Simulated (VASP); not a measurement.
# MgO in VASP: further runs

MgO is run at these levels: LDA; tasks: single point.

Program: VASP 6.6.1. These are calculated values, not measurements. Logs are shortened: lines on timing, memory, paths and dates and some standing lists are left out, and cuts for length are marked.

**1. The cell of the first run**

The cell holds a slab with vacuum, 2 atoms: a = 3.083 Å, b = 3.083 Å, c = 28.000 Å, α = 90.00°, β = 90.00°, γ = 120.00°.

**2. Single point, LDA**

INCAR reads:

```
SYSTEM = MgO
PREC = Accurate ; ENCUT = 520
EDIFF = 1E-6 ; ISMEAR = 0
SIGMA = 0.02 ; LREAL = .False.
LASPH = .True. ; NELM = 120
ALGO = Normal ; ISIF = 2
LWAVE = .False. ; LCHARG = .False.
LDIPOL = .True. ; IDIPOL = 3
DIPOL = 0.5 0.5 0.500 ; GGA = CA
NBANDS = 11 ; GGA_COMPAT = .False.
NELMDL = -8
```

KPOINTS reads:

```
Automatic mesh
0
Gamma
  9 9 1
  0 0 0
```

POSCAR reads:

```
MgO
1.0
    3.0830000000      0.0000000000      0.0000000000
   -1.5415000000      2.6699563199      0.0000000000
    0.0000000000      0.0000000000     28.0000000000
Mg O
1 1
Direct
    0.3333333333      0.6666666667      0.5076607143
    0.6666666667      0.3333333333      0.4923392857
```

Potentials or basis: VASP PAW LDA potentials, release 64 (Mg, O).

Launch:

```bash
$ cat potpaw_LDA.64/Mg/POTCAR potpaw_LDA.64/O/POTCAR > POTCAR
$ mpirun -np 1 vasp_std > vasp.out
```

OUTCAR:

```text
SYSTEM = MgO
   PREC = Accurate
   ENCUT = 520
   EDIFF = 1E-6
   ISMEAR = 0
   LREAL = .False.
   LASPH = .True.
   NELM = 120
   ISIF = 2
   GGA = CA
   NELMDL = -8

 ion  position               nearest neighbor table
   1  0.333  0.667  0.508-   2 1.83   2 1.83   2 1.83
   2  0.667  0.333  0.492-   1 1.83   1 1.83   1 1.83

  LATTYP: Found a hexagonal cell.
 ALAT       =     3.0830000000
 C/A-ratio  =     9.0820629257

  Lattice vectors:

 A1 = (   3.0830000000,   0.0000000000,   0.0000000000)
 A2 = (  -1.5415000000,   2.6699563199,   0.0000000000)
 A3 = (   0.0000000000,   0.0000000000,  28.0000000000)

Analysis of symmetry for initial positions (statically):
=====================================================================
 Subroutine PRICEL returns:
 Original cell was already a primitive cell.

 Routine SETGRP: Setting up the symmetry group for a
 hexagonal supercell.

 Subroutine GETGRP returns: Found  6 space group operations
 (whereof  6 operations were pure point group operations)
 out of a pool of 24 trial point group operations.

The static configuration has the point symmetry C_3v.

Analysis of symmetry for dynamics (positions and initial velocities):
=====================================================================
 Subroutine PRICEL returns:
 Original cell was already a primitive cell.

 Routine SETGRP: Setting up the symmetry group for a
 hexagonal supercell.

 Subroutine GETGRP returns: Found  6 space group operations
 (whereof  6 operations were pure point group operations)
 out of a pool of 24 trial point group operations.

The dynamic configuration has the point symmetry C_3v.

 Subroutine INISYM returns: Found  6 space group operations
 (whereof  6 operations are pure point group operations),
 and found     1 'primitive' translations

----------------------------------------------------------------------------------------

                                     Primitive cell

  volume of cell :     230.4813

  direct lattice vectors                    reciprocal lattice vectors
     3.083000000  0.000000000  0.000000000     0.324359390  0.187268981  0.000000000
    -1.541500000  2.669956320  0.000000000     0.000000000  0.374537962  0.000000000
     0.000000000  0.000000000 28.000000000     0.000000000  0.000000000  0.035714286

  length of vectors
     3.083000000  3.083000000 28.000000000     0.374537962  0.374537962  0.035714286

  position of ions in fractional coordinates (direct lattice)
     0.333333333  0.666666667  0.507660714
     0.666666667  0.333333333  0.492339286

  ion indices of the primitive-cell ions
   primitive index   ion index
                 1           1
                 2           2

----------------------------------------------------------------------------------------

 KPOINTS: Automatic mesh

Automatic generation of k-mesh.
 Grid dimensions read from file:
 generate k-points for:    9    9    1

 Generating k-lattice:

  Cartesian coordinates                     Fractional coordinates (reciprocal lattice)
     0.036039932  0.020807665  0.000000000     0.111111111  0.000000000  0.000000000
     0.000000000  0.041615329  0.000000000     0.000000000  0.111111111  0.000000000
     0.000000000  0.000000000  0.035714286     0.000000000  0.000000000  1.000000000

  Length of vectors
     0.041615329  0.041615329  0.035714286

  Shift w.r.t. Gamma in fractional coordinates (k-lattice)
     0.000000000  0.000000000  0.000000000

 Subroutine IBZKPT returns following result:
 ===========================================

 Found     12 irreducible k-points:

 Following reciprocal coordinates:
            Coordinates               Weight
  0.000000  0.000000  0.000000      1.000000
  0.111111  0.000000  0.000000      6.000000
  0.222222  0.000000  0.000000      6.000000
  0.333333  0.000000  0.000000      6.000000
  0.444444  0.000000  0.000000      6.000000
  0.111111  0.111111  0.000000      6.000000
  0.222222  0.111111  0.000000     12.000000
  0.333333  0.111111  0.000000     12.000000
  0.444444  0.111111  0.000000      6.000000
  0.222222  0.222222  0.000000      6.000000
  0.333333  0.222222  0.000000     12.000000
  0.333333  0.333333  0.000000      2.000000
   k-points           NKPTS =     12   k-points in BZ     NKDIM =     12   number of bands    NBANDS=     11
   number of dos      NEDOS =    301   number of ions     NIONS =      2
   total plane-waves  NPLWV = 120960
   dimension x,y,z NGX =    24 NGY =   24 NGZ =  210
   dimension x,y,z NGXF=    48 NGYF=   48 NGZF=  420
   ions per type =               1   1
   NGX,Y,Z   is equivalent  to a cutoff of  12.94, 12.94, 12.47 a.u.
   NGXF,Y,Z  is equivalent  to a cutoff of  25.88, 25.88, 24.94 a.u.
 SYSTEM =  MgO
   PREC   = accura    normal or accurate (medium, high low for compatibility)
   ISTART =      0    job   : 0-new  1-cont  2-samecut
   ICHARG =      2    charge: 1-file 2-atom 10-const
   ISPIN  =      1    spin polarized calculation?
   LNONCOLLINEAR =      F non collinear calculations
   LSORBIT =      F    spin-orbit coupling
   LASPH  =      T    aspherical Exc in radial PAW
   ENCUT  =  520.0 eV  38.22 Ry    6.18 a.u.   5.73  5.73 52.06*2*pi/ulx,y,z
   NELM   =    120;   NELMIN=  2; NELMDL= -8     # of ELM steps
   EDIFF  = 0.1E-05   stopping-criterion for ELM
   LREAL  =      F    real-space projection
   EDIFFG = 0.1E-04   stopping-criterion for IOM
   NSW    =      0    number of steps for IOM
   IBRION =     -1    ionic relax: 0-MD 1-quasi-New 2-CG
   NFREE  =      0    steps in history (QN), initial steepest desc. (CG)
   ISIF   =      2    stress and relaxation
   ISYM   =      2    0-nonsym 1-usesym 2-fastsym
   POTIM  = 0.5000    time-step for ionic-motion
   TEBEG  =    0.0;   TEEND  =   0.0 temperature during run
   PSTRESS=    0.0 pullay stress
   NELECT =       8.0000    total number of electrons
   NUPDOWN=      -1.0000    fix difference up-down
   EMIN   =  10.00;   EMAX   =-10.00  energy-range for DOS
   EFERMI =   0.00;   METHOD = LEGACY
   ISMEAR =     0;   SIGMA  =   0.02  broadening in eV -4-tet -1-fermi 0-gaus
   EFERMI_NEDOS =   21; number of points for ismear=-14 and -15
   IALGO  =     38    algorithm
   IMIX   =      4    mixing-type and parameters
     AMIX     =   0.40;   BMIX     =  1.00
     AMIX_MAG =   1.60;   BMIX_MAG =  1.00
  volume/ion in A,a.u.               =     115.24       777.68
  Fermi-wavevector in a.u.,A,eV,Ry     =   0.534023  1.009156  3.880110  0.285180
  Thomas-Fermi vector in A             =   1.558238
   LORBIT       =      0    0 simple, 1 ext, 2 COOP (PROOUT), +10 PAW based schemes
   GGA     = CA    functional components
   LHFCALC =     F    Hartree Fock is set to
   AEXX    =    0.0000 exact exchange contribution
   IVDW    =     0    specifies the selected vdW correction
   LEPSILON=     F    determine dielectric tensor
   LRPA    =     F    only Hartree local field effects (RPA)
 non-spin polarized calculation
 Gauss-broadening in eV      SIGMA  =   0.02
  energy-cutoff  :      520.00
  volume of cell :      230.48
 maximum number of plane-waves:      6230
 NGX is ok and might be reduce to    24
   NGX = 11   NGY = 11   NGZ =105

 number of electron       7.9999998 magnetization

 dipolmoment           0.000000      0.000000     -0.189286 electrons x Angstroem

 Free energy of the ion-electron system (eV)
  ---------------------------------------------------
  ext. energy  EPLUGINS =         0.00000000
  ---------------------------------------------------
  free energy    TOTEN  =       -11.45831653 eV

  energy without entropy =      -11.45831653  energy(sigma->0) =      -11.45831653

 E-fermi :  -5.3580     XC(G=0):  -1.5160

 val. band max:       -5.4713974497   @ k =   0.0000   0.0000   0.0000
 cond. band min:      -3.3382738712   @ k =   0.0000   0.0000   0.0000
 fundamental gap:      2.1331235784
 Fermi energy:        -5.3580052120

 k-point     1 :       0.0000    0.0000    0.0000
  band No.  band energies     occupation
      1     -20.7477      2.00000
      2      -7.0531      2.00000
      3      -5.4714      2.00000
      4      -5.4714      2.00000
      5      -3.3383      0.00000
      6      -1.2995      0.00000
      7      -0.7526      0.00000
      8       0.2184      0.00000
      9       1.3755      0.00000
     10       2.2108      0.00000
     11       2.8278      0.00000

 k-point     2 :       0.1111    0.0000    0.0000
  band No.  band energies     occupation
      1     -20.6790      2.00000
      2      -6.9355      2.00000
      3      -5.8452      2.00000
      4      -5.5057      2.00000
      5      -3.0679      0.00000
      6      -1.0334      0.00000
      7      -0.4807      0.00000
      8       0.5013      0.00000
      9       1.6710      0.00000
     10       2.4357      0.00000
     11       3.0961      0.00000

 k-point     3 :       0.2222    0.0000    0.0000
  band No.  band energies     occupation
      1     -20.5002      2.00000
      2      -6.8218      2.00000
      3      -6.3960      2.00000
      4      -5.5906      2.00000
      5      -2.3943      0.00000
      6      -0.2517      0.00000
      7       0.3062      0.00000
      8       1.3053      0.00000
      9       2.5025      0.00000
     10       3.0734      0.00000
     11       3.8859      0.00000
[... 99 lines left out ...]
 k-point    11 :       0.3333    0.2222    0.0000
  band No.  band energies     occupation
      1     -20.0836      2.00000
      2      -7.5188      2.00000
      3      -6.4537      2.00000
      4      -5.6521      2.00000
      5       0.5693      0.00000
      6       2.5173      0.00000
      7       3.5750      0.00000
      8       4.0715      0.00000
      9       4.6982      0.00000
     10       5.2562      0.00000
     11       5.8045      0.00000

 k-point    12 :       0.3333    0.3333    0.0000
  band No.  band energies     occupation
      1     -20.0462      2.00000
      2      -7.2259      2.00000
      3      -6.9251      2.00000
      4      -5.5752      2.00000
      5       1.8805      0.00000
      6       1.8965      0.00000
      7       3.5134      0.00000
      8       5.5052      0.00000
      9       5.6458      0.00000
     10       5.7578      0.00000
     11       6.0520      0.00000

------------------------ aborting loop because EDIFF is reached ----------------------------------------

 vacuum level on the upper side and lower side of the slab       (xc-potential included)        -2.077         2.028

  FORCE on cell =-STRESS in cart. coord.  units (eV):
  Direction    XX          YY          ZZ          XY          YZ          ZX
  --------------------------------------------------------------------------------------
  -------------------------------------------------------------------------------------
  Total        3.1289823      3.1289823     -0.7520915     -0.0000000      0.0000000      0.0000000
  in kB       21.7509374     21.7509374     -5.2281204     -0.0000000      0.0000000      0.0000000
  external PRESSURE =      12.7579181 kB  Pullay stress =       0.0000000 kB

 VOLUME and BASIS-vectors are now :
 -----------------------------------------------------------------------------
  energy-cutoff  :      520.00
  volume of cell :      230.48
      direct lattice vectors                 reciprocal lattice vectors
     3.083000000  0.000000000  0.000000000     0.324359390  0.187268981  0.000000000
    -1.541500000  2.669956320  0.000000000     0.000000000  0.374537962  0.000000000
     0.000000000  0.000000000 28.000000000     0.000000000  0.000000000  0.035714286

 POSITION                                       TOTAL-FORCE (eV/Angst)
 -----------------------------------------------------------------------------------
     -0.00000      1.77997     14.21450         0.000000      0.000000     -1.735903
      1.54150      0.88999     13.78550        -0.000000     -0.000000      1.735903
 -----------------------------------------------------------------------------------
    total drift:                               -0.000000      0.000000     -0.000736

  FREE ENERGIE OF THE ION-ELECTRON SYSTEM (eV)
  ---------------------------------------------------
  free  energy   TOTEN  =       -11.4583165273 eV

  energy  without entropy=      -11.4583165273  energy(sigma->0) =      -11.45831653

 vacuum level on the upper side and lower side of the slab        -1.470         2.717
```

Wall time 21 s (1 thread of Intel Xeon 6975P-C (Granite Rapids), shared host); peak memory 0.26 GiB.

What came out:

- Free energy: -11.4583 eV
- Largest force: 1.736 eV/Å
- Band gap on the k mesh: 2.13 eV, direct

Forces on the atoms (eV/Å):
```
Mg   0.000  0.000 -1.736
O    0.000  0.000  1.736
```

**3. Single point, LDA**

INCAR reads:

```
SYSTEM = MgO
ALGO     = Normal         ! electronic algorithm
DIPOL    = 0.5 0.5 0.500
EDIFF    = 1E-6           ! SCF threshold, eV
ENCUT    = 520            ! plane-wave cutoff, eV
GGA_COMPAT= .FALSE.      
IDIPOL   = 3            
ISIF     = 2              ! what is computed and relaxed
ISMEAR   = 0              ! smearing method
LASPH    = .TRUE.         ! aspherical terms in the spheres
LCHARG   = .TRUE.         ! write CHGCAR
LDIPOL   = .TRUE.       
LELF     = .TRUE.         ! ELF
LREAL    = .FALSE.        ! projectors in reciprocal space
LVACPOTAV= .TRUE.       
LVHAR    = .TRUE.       
LWAVE    = .FALSE.        ! write WAVECAR
NBANDS   = 11             ! bands
NELM     = 120            ! most SCF steps
NELMDL   = -8           
PREC     = Accurate       ! precision mode
SIGMA    = 0.02           ! smearing width, eV
```

KPOINTS reads:

```
k-points
0
G
  9 9 1
  0 0 0
```

POSCAR reads:

```
MgO
1.0
    3.0830000000      0.0000000000      0.0000000000
   -1.5415000000      2.6699563199      0.0000000000
    0.0000000000      0.0000000000     28.0000000000
Mg O
1 1
Direct
    0.3333333333      0.6666666667      0.5127500000
    0.6666666667      0.3333333333      0.4872500000
```

Potentials or basis: VASP PAW LDA potentials, release 64 (Mg, O).

Launch:

```bash
$ cat potpaw_LDA.64/Mg/POTCAR potpaw_LDA.64/O/POTCAR > POTCAR
$ mpirun -np 1 vasp_std > vasp.out
```

OUTCAR:

```text
SYSTEM = MgO
   EDIFF = 1E-6
   ENCUT = 520
   ISIF = 2
   ISMEAR = 0
   LASPH = .TRUE.
   LREAL = .FALSE.
   NELM = 120
   NELMDL = -8
   PREC = Accurate

 ion  position               nearest neighbor table
   1  0.333  0.667  0.513-   2 1.92   2 1.92   2 1.92
   2  0.667  0.333  0.487-   1 1.92   1 1.92   1 1.92

  LATTYP: Found a hexagonal cell.
 ALAT       =     3.0830000000
 C/A-ratio  =     9.0820629257

  Lattice vectors:

 A1 = (   3.0830000000,   0.0000000000,   0.0000000000)
 A2 = (  -1.5415000000,   2.6699563199,   0.0000000000)
 A3 = (   0.0000000000,   0.0000000000,  28.0000000000)

Analysis of symmetry for initial positions (statically):
=====================================================================
 Subroutine PRICEL returns:
 Original cell was already a primitive cell.

 Routine SETGRP: Setting up the symmetry group for a
 hexagonal supercell.

 Subroutine GETGRP returns: Found  6 space group operations
 (whereof  6 operations were pure point group operations)
[... 163 lines left out ...]
      1     -20.7552      2.00000
      2      -7.6827      2.00000
      3      -5.2482      2.00000
      4      -5.2482      2.00000
      5      -4.4727      0.00000
      6      -2.1247      0.00000
      7      -1.5660      0.00000
      8      -0.5515      0.00000
      9       0.7689      0.00000
     10       2.1561      0.00000
     11       3.1127      0.00000
[... 141 lines left out ...]
 k-point    12 :       0.3333    0.3333    0.0000
  band No.  band energies     occupation
      1     -20.0892      2.00000
      2      -7.1476      2.00000
      3      -6.8662      2.00000
      4      -5.8194      2.00000
      5       0.3744      0.00000
      6       0.5364      0.00000
      7       1.7670      0.00000
      8       4.5470      0.00000
      9       4.7966      0.00000
     10       4.8813      0.00000
     11       5.2643      0.00000

------------------------ aborting loop because EDIFF is reached ----------------------------------------

  FORCE on cell =-STRESS in cart. coord.  units (eV):
  Direction    XX          YY          ZZ          XY          YZ          ZX
  --------------------------------------------------------------------------------------
  -------------------------------------------------------------------------------------
  Total        1.2588888      1.2588888     -2.3337807     -0.0000000     -0.0000000     -0.0000000
  in kB        8.7510917      8.7510917    -16.2231398     -0.0000000     -0.0000000     -0.0000000
  external PRESSURE =       0.4263479 kB  Pullay stress =       0.0000000 kB

 VOLUME and BASIS-vectors are now :
 -----------------------------------------------------------------------------
  energy-cutoff  :      520.00
  volume of cell :      230.48
      direct lattice vectors                 reciprocal lattice vectors
     3.083000000  0.000000000  0.000000000     0.324359390  0.187268981  0.000000000
    -1.541500000  2.669956320  0.000000000     0.000000000  0.374537962  0.000000000
     0.000000000  0.000000000 28.000000000     0.000000000  0.000000000  0.035714286

 POSITION                                       TOTAL-FORCE (eV/Angst)
 -----------------------------------------------------------------------------------
     -0.00000      1.77997     14.35700         0.000000      0.000000     -3.278052
      1.54150      0.88999     13.64300        -0.000000     -0.000000      3.278052
 -----------------------------------------------------------------------------------
    total drift:                               -0.000000      0.000000     -0.000565

  FREE ENERGIE OF THE ION-ELECTRON SYSTEM (eV)
  ---------------------------------------------------
  free  energy   TOTEN  =       -10.7489506370 eV

  energy  without entropy=      -10.7489506370  energy(sigma->0) =      -10.74895064

 vacuum level on the upper side and lower side of the slab        -2.133         3.596
```

OSZICAR:

```text
N       E                     dE             d eps       ncg     rms          rms(c)
DAV:   1     0.605611843704E+02    0.60561E+02   -0.26195E+03   288   0.469E+02
DAV:   2    -0.681353905937E+01   -0.67375E+02   -0.61143E+02   428   0.102E+02
DAV:   3    -0.146354795509E+02   -0.78219E+01   -0.78135E+01   338   0.502E+01
[... 18 lines left out ...]
DAV:  22    -0.107489339813E+02   -0.32847E-04   -0.38857E-06   303   0.517E-03    0.560E-04
DAV:  23    -0.107489418570E+02   -0.78757E-05   -0.78307E-07   322   0.236E-03    0.121E-03
DAV:  24    -0.107489481294E+02   -0.62724E-05   -0.12829E-06   291   0.259E-03    0.459E-04
DAV:  25    -0.107489498999E+02   -0.17706E-05   -0.83617E-08   309   0.825E-04    0.106E-04
DAV:  26    -0.107489506370E+02   -0.73704E-06   -0.14698E-08   287   0.499E-04
   1 F= -.10748951E+02 E0= -.10748951E+02  d E =-.106733E-14
```

stdout:

```text
POSCAR found type information on POSCAR MgO
 POSCAR found :  2 types and       2 ions
 scaLAPACK will be used
 LDA part: xc-table for (Slater(with rela. corr.)+CA(PZ))
 , standard interpolation
 POSCAR, INCAR and KPOINTS ok, starting setup
 FFT: planning ... GRIDC
 FFT: planning ... GRID_SOFT
 FFT: planning ... GRID
 WAVECAR not read
 entering main loop
 -----------------------------------------------------------------------------
|                                                                             |
|           W    W    AA    RRRRR   N    N  II  N    N   GGGG   !!!           |
|           W    W   A  A   R    R  NN   N  II  NN   N  G    G  !!!           |
|           W    W  A    A  R    R  N N  N  II  N N  N  G       !!!           |
|           W WW W  AAAAAA  RRRRR   N  N N  II  N  N N  G  GGG   !            |
|           WW  WW  A    A  R   R   N   NN  II  N   NN  G    G                |
|           W    W  A    A  R    R  N    N  II  N    N   GGGG   !!!           |
|                                                                             |
|     Did not find any points to average over, which means that no vacuum     |
|     field-free region was found. Please increase the size of  your cell     |
|     in the dimension of the dipole correction to obtain accurate            |
|     workfunction values.                                                    |
|                                                                             |
 -----------------------------------------------------------------------------
```

Run time: 22 s. Hardware: 1 thread of Intel Xeon 6975P-C (Granite Rapids), shared host; peak memory 0.26 GiB.

What came out:

```
Free energy            : -10.7490 eV
Largest force          : 3.278 eV/Å
Band gap on the k mesh : 0.78 eV, direct
```

Forces in eV/Å, atoms in the order of the input:
```
Mg   0.000  0.000 -3.278
O    0.000  0.000  3.278
```

(Part 1 of 2 ends here.)
